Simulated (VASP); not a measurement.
# Si2Br3: relaxation of cell and atoms with PBE

Crystal: Si2Br3.

```
Si Br
1.0
     7.29370    0.00000    0.00000
    -3.64685    6.31653    0.00000
     0.00000    0.00000    3.77333
Si Br
2 3
Direct
  0.33333 0.66667 0.50000
  0.66667 0.33333 0.50000
  0.50000 0.00000 0.00000
  0.00000 0.50000 0.00000
  0.50000 0.50000 0.00000
```

The cell was generated, and may not be a known phase.

- Program: VASP 6.6.1
- Task: relaxation of cell and atoms
- Functional: PBE
- Potentials or basis: VASP PAW PBE potentials, release 64 (Si, Br)
- Cutoff: 600 eV
- k mesh: 3 × 3 × 4
- Occupations: gaussian, width 0.1 eV
- Spin: no spin polarisation
- Dipole correction: no
- Further INCAR settings: ALGO = Normal; EDIFF = 1e-06; IBRION = 2; EDIFFG = -0.04; NSW = 90; ISIF = 3

```
Relaxed volume                        : 35.21 Å³/atom
Relaxed cell                          : a = 7.472 Å, b = 7.472 Å, c = 3.641 Å, α = 90.00°, β = 90.00°, γ = 120.00°
Space group after relaxing (to 0.1 Å) : P6/mmm (No. 191)
Energy gained by relaxing             : 12.4 meV/atom
Ionic steps                           : 5
Pressure after relaxing               : 0.0 GPa
Band gap on the k mesh                : zero (an odd number of electrons rules out a gap without spin polarisation)
```

The path:
| step | energy change (eV) | largest force (eV/Å) | pressure (GPa) | volume (Å³) |
| --- | --- | --- | --- | --- |
| 1 | 0.0000 | 0.0000 | -0.03 | 173.84 |
| 2 | -0.0452 | 0.0000 | 0.18 | 173.63 |
| 3 | -0.0582 | 0.0000 | 0.39 | 173.40 |
| 4 | -0.0584 | 0.0000 | 0.42 | 173.36 |
| 5 | -0.0620 | 0.0000 | 0.02 | 176.05 |

Final structure:
```cif
data_structure
_symmetry_space_group_name_H-M 'P 1'
_symmetry_Int_Tables_number 1
_cell_length_a 7.4722
_cell_length_b 7.4722
_cell_length_c 3.6410
_cell_angle_alpha 90.000
_cell_angle_beta 90.000
_cell_angle_gamma 120.000
_cell_volume 176.05
loop_
_atom_site_label
_atom_site_type_symbol
_atom_site_fract_x
_atom_site_fract_y
_atom_site_fract_z
_atom_site_occupancy
Si1 Si 0.33333 0.66667 0.50000 1
Si2 Si 0.66667 0.33333 0.50000 1
Br1 Br 0.50000 0.00000 0.00000 1
Br2 Br 0.00000 0.50000 0.00000 1
Br3 Br 0.50000 0.50000 0.00000 1
```

Levels at points of the mesh, in eV from the Fermi level:
```tsv
k point	band 12	band 13	band 14	band 15	band 16	band 17
(0.00, 0.00, 0.00)	-3.29	-3.23	-0.88	-0.13	-0.13	0.72
(0.00, 0.00, 0.50)	-3.28	-2.91	-1.31	-1.07	-0.55	-0.55
```

Run time: 2 min on 1 thread of Intel(R) Xeon(R) Platinum 8488C (Sapphire Rapids) (shared host), peak memory 0.33 GiB.

Caveat: the k points lie up to 0.43 Å⁻¹ apart in the final cell, too coarse for converged energies and pressures of a metal; an odd number of electrons without spin polarisation forces a metal; a magnetic or distorted state may lie lower.
